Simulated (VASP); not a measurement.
# AlNi (Pm-3m) in VASP: further runs

AlNi is run at these levels: PBE; tasks: single point.

All numbers are computed with VASP 6.6.1; they aren't measurements. Logs are shortened: lines on timing, memory, paths and dates and some standing lists are left out, and cuts for length are marked.

## Step 1: The cell of the first run

The structure is cubic, space group Pm-3m (No. 221). Conventional cell: a = 2.852 Å, b = 2.852 Å, c = 2.852 Å, α = 90.00°, β = 90.00°, γ = 90.00°. Al (site symmetry m-3m) has 8 Ni at 2.47 Å and 6 Al at 2.85 Å within 3.3 Å. Ni (site symmetry m-3m) has 8 Al at 2.47 Å and 6 Ni at 2.85 Å within 3.3 Å.

## Step 2: Single point, PBE, collinear spin, ferromagnetic start

Input file INCAR:

```
SYSTEM = AlNi
PREC = Accurate ; ENCUT = 600
EDIFF = 1E-6 ; ISMEAR = -1
SIGMA = 0.05 ; LREAL = .False.
LASPH = .True. ; NELM = 200
ALGO = Normal ; ISIF = 2
LWAVE = .False. ; LCHARG = .False.
ISPIN = 2 ; MAGMOM = 0 1.5
LORBIT = 11 ; LMAXMIX = 4
GGA = PE ; NBANDS = 18
GGA_COMPAT = .False.
```

Input file KPOINTS:

```
Automatic mesh
0
Gamma
  10 10 10
  0 0 0
```

Input file POSCAR:

```
AlNi
1.0
    2.8518970001      0.0000000000      0.0000000000
    0.0000000000      2.8518970001      0.0000000000
    0.0000000000      0.0000000000      2.8518970001
Al Ni
1 1
Direct
    0.0000000000      0.0000000000      0.0000000000
    0.5000000000      0.5000000000      0.5000000000
```

Potentials or basis: VASP PAW PBE potentials, release 64 (Al, Ni).

Command:

```bash
$ cat potpaw_PBE.64/Al/POTCAR potpaw_PBE.64/Ni/POTCAR > POTCAR
$ mpirun -np 1 vasp_std > vasp.out
```

OUTCAR:

```text
SYSTEM = AlNi
   PREC = Accurate
   ENCUT = 600
   EDIFF = 1E-6
   ISMEAR = -1
   LREAL = .False.
   LASPH = .True.
   NELM = 200
   ISIF = 2
   ISPIN = 2
   LORBIT = 11
   GGA = PE

 ion  position               nearest neighbor table
   1  0.000  0.000  0.000-   2 2.47   2 2.47   2 2.47   2 2.47   2 2.47   2 2.47   2 2.47   2 2.47

   2  0.500  0.500  0.500-   1 2.47   1 2.47   1 2.47   1 2.47   1 2.47   1 2.47   1 2.47   1 2.47

  LATTYP: Found a simple cubic cell.
 ALAT       =     2.8518970001

  Lattice vectors:

 A1 = (   2.8518970001,   0.0000000000,   0.0000000000)
 A2 = (   0.0000000000,   2.8518970001,   0.0000000000)
 A3 = (   0.0000000000,   0.0000000000,   2.8518970001)

Analysis of symmetry for initial positions (statically):
=====================================================================
 Subroutine PRICEL returns:
 Original cell was already a primitive cell.

 Routine SETGRP: Setting up the symmetry group for a
 simple cubic supercell.

 Subroutine GETGRP returns: Found 48 space group operations
 (whereof 48 operations were pure point group operations)
 out of a pool of 48 trial point group operations.

The static configuration has the point symmetry O_h .

Analysis of symmetry for dynamics (positions and initial velocities):
=====================================================================
 Subroutine PRICEL returns:
 Original cell was already a primitive cell.

 Routine SETGRP: Setting up the symmetry group for a
 simple cubic supercell.

 Subroutine GETGRP returns: Found 48 space group operations
 (whereof 48 operations were pure point group operations)
 out of a pool of 48 trial point group operations.

The dynamic configuration has the point symmetry O_h .

Analysis of structural, dynamic, and magnetic symmetry:
=====================================================================
 Subroutine PRICEL returns:
 Original cell was already a primitive cell.

 Routine SETGRP: Setting up the symmetry group for a
 simple cubic supercell.

 Subroutine GETGRP returns: Found 48 space group operations
 (whereof 48 operations were pure point group operations)
 out of a pool of 48 trial point group operations.

The overall configuration has the point symmetry O_h .

 Subroutine INISYM returns: Found 48 space group operations
 (whereof 48 operations are pure point group operations),
 and found     1 'primitive' translations

----------------------------------------------------------------------------------------

                                     Primitive cell

  volume of cell :      23.1954

  direct lattice vectors                    reciprocal lattice vectors
     2.851897000  0.000000000  0.000000000     0.350643800  0.000000000  0.000000000
     0.000000000  2.851897000  0.000000000     0.000000000  0.350643800  0.000000000
     0.000000000  0.000000000  2.851897000     0.000000000  0.000000000  0.350643800

  length of vectors
     2.851897000  2.851897000  2.851897000     0.350643800  0.350643800  0.350643800

  position of ions in fractional coordinates (direct lattice)
     0.000000000  0.000000000  0.000000000
     0.500000000  0.500000000  0.500000000

  ion indices of the primitive-cell ions
   primitive index   ion index
                 1           1
                 2           2

----------------------------------------------------------------------------------------

 KPOINTS: Automatic mesh

Automatic generation of k-mesh.
 Grid dimensions read from file:
 generate k-points for:   10   10   10

 Generating k-lattice:

  Cartesian coordinates                     Fractional coordinates (reciprocal lattice)
     0.035064380  0.000000000  0.000000000     0.100000000  0.000000000  0.000000000
     0.000000000  0.035064380  0.000000000     0.000000000  0.100000000  0.000000000
     0.000000000  0.000000000  0.035064380     0.000000000  0.000000000  0.100000000

  Length of vectors
     0.035064380  0.035064380  0.035064380

  Shift w.r.t. Gamma in fractional coordinates (k-lattice)
     0.000000000  0.000000000  0.000000000

 Subroutine IBZKPT returns following result:
 ===========================================

 Found     56 irreducible k-points:

 Following reciprocal coordinates:
            Coordinates               Weight
  0.000000  0.000000  0.000000      1.000000
  0.100000  0.000000  0.000000      6.000000
  0.200000  0.000000  0.000000      6.000000
  0.300000  0.000000  0.000000      6.000000
  0.400000  0.000000  0.000000      6.000000
  0.500000  0.000000  0.000000      3.000000
[... 16 lines left out ...]
  0.200000  0.100000  0.100000     24.000000
  0.300000  0.100000  0.100000     24.000000
 [... further k-points ...]
   k-points           NKPTS =     56   k-points in BZ     NKDIM =     56   number of bands    NBANDS=     18
   number of dos      NEDOS =    301   number of ions     NIONS =      2
   total plane-waves  NPLWV =  13824
   dimension x,y,z NGX =    24 NGY =   24 NGZ =   24
   dimension x,y,z NGXF=    48 NGYF=   48 NGZF=   48
   ions per type =               1   1
   NGX,Y,Z   is equivalent  to a cutoff of  13.99, 13.99, 13.99 a.u.
   NGXF,Y,Z  is equivalent  to a cutoff of  27.98, 27.98, 27.98 a.u.
 SYSTEM =  AlNi
   PREC   = accura    normal or accurate (medium, high low for compatibility)
   ISTART =      0    job   : 0-new  1-cont  2-samecut
   ICHARG =      2    charge: 1-file 2-atom 10-const
   ISPIN  =      2    spin polarized calculation?
   LNONCOLLINEAR =      F non collinear calculations
   LSORBIT =      F    spin-orbit coupling
   LASPH  =      T    aspherical Exc in radial PAW
   ENCUT  =  600.0 eV  44.10 Ry    6.64 a.u.   5.70  5.70  5.70*2*pi/ulx,y,z
   NELM   =    200;   NELMIN=  2; NELMDL= -5     # of ELM steps
   EDIFF  = 0.1E-05   stopping-criterion for ELM
   LREAL  =      F    real-space projection
   EDIFFG = 0.1E-04   stopping-criterion for IOM
   NSW    =      0    number of steps for IOM
   IBRION =     -1    ionic relax: 0-MD 1-quasi-New 2-CG
   NFREE  =      0    steps in history (QN), initial steepest desc. (CG)
   ISIF   =      2    stress and relaxation
   ISYM   =      2    0-nonsym 1-usesym 2-fastsym
   POTIM  = 0.5000    time-step for ionic-motion
   TEBEG  =    0.0;   TEEND  =   0.0 temperature during run
   PSTRESS=    0.0 pullay stress
   NELECT =      13.0000    total number of electrons
   NUPDOWN=      -1.0000    fix difference up-down
   EMIN   =  10.00;   EMAX   =-10.00  energy-range for DOS
   EFERMI =   0.00;   METHOD = LEGACY
   ISMEAR =    -1;   SIGMA  =   0.05  broadening in eV -4-tet -1-fermi 0-gaus
   EFERMI_NEDOS =   21; number of points for ismear=-14 and -15
   IALGO  =     38    algorithm
   IMIX   =      4    mixing-type and parameters
     AMIX     =   0.40;   BMIX     =  1.00
     AMIX_MAG =   1.60;   BMIX_MAG =  1.00
  volume/ion in A,a.u.               =      11.60        78.27
  Fermi-wavevector in a.u.,A,eV,Ry     =   1.349757  2.550670 24.787676  1.821843
  Thomas-Fermi vector in A             =   2.477317
   LORBIT       =     11    0 simple, 1 ext, 2 COOP (PROOUT), +10 PAW based schemes
   GGA     = PE    functional components
   LHFCALC =     F    Hartree Fock is set to
   AEXX    =    0.0000 exact exchange contribution
   IVDW    =     0    specifies the selected vdW correction
   LEPSILON=     F    determine dielectric tensor
   LRPA    =     F    only Hartree local field effects (RPA)
 spin polarized calculation
  energy-cutoff  :      600.00
  volume of cell :       23.20
 maximum number of plane-waves:       804
 NGX is ok and might be reduce to    24

 number of electron      13.0000005 magnetization      -0.0007146

 number of electron      13.0000005 magnetization       0.0003899

 Free energy of the ion-electron system (eV)
  ---------------------------------------------------
  ext. energy  EPLUGINS =         0.00000000
  ---------------------------------------------------
  free energy    TOTEN  =       -10.52335278 eV

  energy without entropy =      -10.51834650  energy(sigma->0) =      -10.52084964

 E-fermi :  10.4416     XC(G=0): -12.1953

 val. band max:       10.4189580560   @ k =   0.4000   0.4000   0.2000
 cond. band min:      10.5269754561   @ k =   0.4000   0.3000   0.2000
 fundamental gap:      0.1080174001
 Fermi energy:        10.4415642498

 spin component 1

 k-point     1 :       0.0000    0.0000    0.0000
  band No.  band energies     occupation
      1      -0.9286      1.00000
      2       7.0616      1.00000
      3       7.0616      1.00000
      4       8.8326      1.00000
      5       8.8326      1.00000
      6       8.8326      1.00000
[... 10 lines left out ...]
     17      34.0876      0.00000
     18      34.0876      0.00000
[... 463 lines left out ...]
 k-point    24 :       0.3000    0.1000    0.1000
  band No.  band energies     occupation
      1       1.0816      1.00000
      2       6.4563      1.00000
      3       7.3997      1.00000
      4       8.2167      1.00000
      5       8.3012      1.00000
      6       8.7423      1.00000
[... 10 lines left out ...]
     17      31.9067      0.00000
     18      36.2682      0.00000

 [... further k-points ...]

 spin component 2

 k-point     1 :       0.0000    0.0000    0.0000
  band No.  band energies     occupation
      1      -0.9287      1.00000
      2       7.0616      1.00000
      3       7.0616      1.00000
      4       8.8327      1.00000
      5       8.8327      1.00000
      6       8.8327      1.00000
[... 10 lines left out ...]
     17      34.0874      0.00000
     18      34.0874      0.00000
[... 463 lines left out ...]
 k-point    24 :       0.3000    0.1000    0.1000
  band No.  band energies     occupation
      1       1.0815      1.00000
      2       6.4563      1.00000
      3       7.3997      1.00000
      4       8.2168      1.00000
      5       8.3013      1.00000
      6       8.7424      1.00000
[... 10 lines left out ...]
     17      31.9067      0.00000
     18      36.2681      0.00000

 [... further k-points ...]

------------------------ aborting loop because EDIFF is reached ----------------------------------------

  FORCE on cell =-STRESS in cart. coord.  units (eV):
  Direction    XX          YY          ZZ          XY          YZ          ZX
  --------------------------------------------------------------------------------------
  -------------------------------------------------------------------------------------
  Total        1.0616219      1.0616219      1.0616219      0.0000000      0.0000000      0.0000000
  in kB       73.3295362     73.3295362     73.3295362      0.0000000      0.0000000      0.0000000
  external PRESSURE =      73.3295362 kB  Pullay stress =       0.0000000 kB

 VOLUME and BASIS-vectors are now :
 -----------------------------------------------------------------------------
  energy-cutoff  :      600.00
  volume of cell :       23.20
      direct lattice vectors                 reciprocal lattice vectors
     2.851897000  0.000000000  0.000000000     0.350643800  0.000000000  0.000000000
     0.000000000  2.851897000  0.000000000     0.000000000  0.350643800  0.000000000
     0.000000000  0.000000000  2.851897000     0.000000000  0.000000000  0.350643800

 POSITION                                       TOTAL-FORCE (eV/Angst)
 -----------------------------------------------------------------------------------
      0.00000      0.00000      0.00000         0.000000      0.000000      0.000000
      1.42595      1.42595      1.42595         0.000000      0.000000      0.000000
 -----------------------------------------------------------------------------------
    total drift:                                0.000000      0.000000     -0.000000

  FREE ENERGIE OF THE ION-ELECTRON SYSTEM (eV)
  ---------------------------------------------------
  free  energy   TOTEN  =       -10.5233527779 eV

  energy  without entropy=      -10.5183465011  energy(sigma->0) =      -10.52084964

 total charge

# of ion       s       p       d       tot
------------------------------------------
    1        0.387   0.427   0.000   0.814
    2        0.487   0.543   8.490   9.520
--------------------------------------------------
tot          0.874   0.970   8.490  10.334

 magnetization (x)

# of ion       s       p       d       tot
------------------------------------------
    1        0.000  -0.000   0.000   0.000
    2       -0.000  -0.000   0.000   0.000
--------------------------------------------------
tot          0.000  -0.000   0.000   0.000
```

Wall time 66 s (1 thread of Intel Xeon 8481C, shared host); peak memory 0.18 GiB.

Results:

* Free energy: -10.5234 eV
* Pressure: 7.3 GPa
* Net moment: 0.00 μB per cell
* Valence electrons inside the program's atomic spheres: Al 0.81; Ni 9.52

Caveat: the cell stands under pressure; the moments typed at the start vanished in this run.

## Step 3: Single point, PBE, collinear spin, ferromagnetic start

This run uses another cell than the first one, of 12.32 Å³/atom.

Input file INCAR:

```
ALGO = Normal
EDIFF = 1E-6
ENCUT = 600
GGA = PE
GGA_COMPAT = F
ISIF = 2
ISMEAR = -1
ISPIN = 2
LASPH = T
LCHARG = F
LMAXMIX = 4
LORBIT = 11
LREAL = F
LWAVE = F
MAGMOM = 0 1.5
NBANDS = 18
NELM = 200
PREC = Accurate
SIGMA = 0.05
```

Input file KPOINTS:

```
k-points
0
Gamma
  10 10 10
```

Input file POSCAR:

```
AlNi
1.0
    2.9095266077      0.0000000000      0.0000000000
    0.0000000000      2.9095266077      0.0000000000
    0.0000000000      0.0000000000      2.9095266077
Al Ni
1 1
Direct
    0.0000000000      0.0000000000      0.0000000000
    0.5000000000      0.5000000000      0.5000000000
```

Potentials or basis: VASP PAW PBE potentials, release 64 (Al, Ni).

Command:

```bash
$ cat potpaw_PBE.64/Al/POTCAR potpaw_PBE.64/Ni/POTCAR > POTCAR
$ mpirun -np 1 vasp_std > vasp.out
```

Wall time 47 s (1 thread of Intel Xeon (Emerald Rapids), shared host); peak memory 0.18 GiB.

The run converged. Its results:

```
Free energy                                           : -10.5420 eV
Pressure                                              : -2.7 GPa
Net moment                                            : 0.00 μB per cell
Valence electrons inside the program's atomic spheres : Al 0.78; Ni 9.41
```

Levels at points of the mesh, in eV from the Fermi level:
Spin up:
```csv
k point,band 2,band 3,band 4,band 5,band 6,band 7,band 8,band 9,band 10,band 11
"(0.00, 0.00, 0.00)",-3.10,-3.10,-1.49,-1.49,-1.49,5.36,5.36,5.36,8.02,8.02
"(0.50, 0.00, 0.00)",-6.62,-2.65,-2.17,-2.17,-1.41,-0.64,8.23,9.86,9.86,10.58
"(0.50, 0.50, 0.00)",-3.25,-2.82,-2.82,-2.00,-2.00,-0.99,1.42,2.32,11.93,14.89
"(0.50, 0.50, 0.50)",-3.96,-3.96,-0.96,-0.96,2.02,2.02,2.02,3.42,4.30,4.30
```
Spin down:
| k point | band 3 | band 4 | band 5 | band 6 | band 7 | band 8 | band 9 | band 10 |
| --- | --- | --- | --- | --- | --- | --- | --- | --- |
| (0.00, 0.00, 0.00) | -3.10 | -1.49 | -1.49 | -1.49 | 5.36 | 5.36 | 5.36 | 8.02 |
| (0.50, 0.00, 0.00) | -2.65 | -2.17 | -2.17 | -1.41 | -0.64 | 8.23 | 9.86 | 9.86 |
| (0.50, 0.50, 0.00) | -2.82 | -2.82 | -2.00 | -2.00 | -0.99 | 1.42 | 2.32 | 11.93 |
| (0.50, 0.50, 0.50) | -3.96 | -0.96 | -0.96 | 2.02 | 2.02 | 2.02 | 3.42 | 4.30 |

Caveat: the moments typed at the start vanished in this run.

## Step 4: Single point, PBE, collinear spin, ferromagnetic start

This run uses another cell than the first one, of 11.96 Å³/atom.

Input file INCAR:

```
PREC = Accurate
ENCUT = 600
EDIFF = 1E-6
ISMEAR = -1
SIGMA = 0.05
LREAL = False
LASPH = True
NELM = 200
ALGO = Normal
ISIF = 2
LWAVE = False
LCHARG = False
ISPIN = 2
MAGMOM = 0 1.5
LORBIT = 11
LMAXMIX = 4
GGA = PE
NBANDS = 18
GGA_COMPAT = False
```

Input file KPOINTS:

```
Automatic mesh
0
Gamma
  10 10 10
```

Input file POSCAR:

```
AlNi
1.0
    2.8810000000      0.0000000000      0.0000000000
    0.0000000000      2.8810000000      0.0000000000
    0.0000000000      0.0000000000      2.8810000000
Al Ni
1 1
Direct
    0.0000000000      0.0000000000      0.0000000000
    0.5000000000      0.5000000000      0.5000000000
```

Command:

```bash
$ cat potpaw_PBE.64/Al/POTCAR potpaw_PBE.64/Ni/POTCAR > POTCAR
$ mpirun -np 1 vasp_std > vasp.out
```

It took 32 s on 1 thread of Intel Xeon 8481C, shared host; peak memory 0.18 GiB.

The run converged. Its results:

| Quantity | Value |
| --- | --- |
| Free energy | -10.5440 eV |
| Pressure | 1.9 GPa |
| Net moment | 0.00 μB per cell |
| Valence electrons inside the program's atomic spheres | Al 0.80; Ni 9.47 |

Levels at points of the mesh, in eV from the Fermi level:
Spin up:
```csv
k point,band 4,band 5,band 6,band 7,band 8,band 9
"(0.00, 0.00, 0.00)",-1.55,-1.55,-1.55,5.49,5.49,5.49
"(0.50, 0.00, 0.00)",-2.25,-2.25,-1.46,-0.65,8.27,10.01
"(0.50, 0.50, 0.00)",-2.90,-2.08,-2.08,-1.02,1.47,2.46
"(0.50, 0.50, 0.50)",-0.99,-0.99,2.00,2.00,2.00,3.68
```
Spin down:
| k point | band 2 | band 3 | band 4 | band 5 | band 6 | band 7 | band 8 | band 9 | band 10 | band 11 |
| --- | --- | --- | --- | --- | --- | --- | --- | --- | --- | --- |
| (0.00, 0.00, 0.00) | -3.23 | -3.23 | -1.55 | -1.55 | -1.55 | 5.49 | 5.49 | 5.49 | 8.11 | 8.11 |
| (0.50, 0.00, 0.00) | -6.79 | -2.76 | -2.25 | -2.25 | -1.46 | -0.65 | 8.27 | 10.01 | 10.01 | 10.87 |
| (0.50, 0.50, 0.00) | -3.37 | -2.90 | -2.90 | -2.08 | -2.08 | -1.02 | 1.47 | 2.46 | 12.26 | 15.12 |
| (0.50, 0.50, 0.50) | -4.10 | -4.10 | -0.99 | -0.99 | 2.00 | 2.00 | 2.00 | 3.68 | 4.43 | 4.43 |

Caveat: the moments typed at the start vanished in this run.
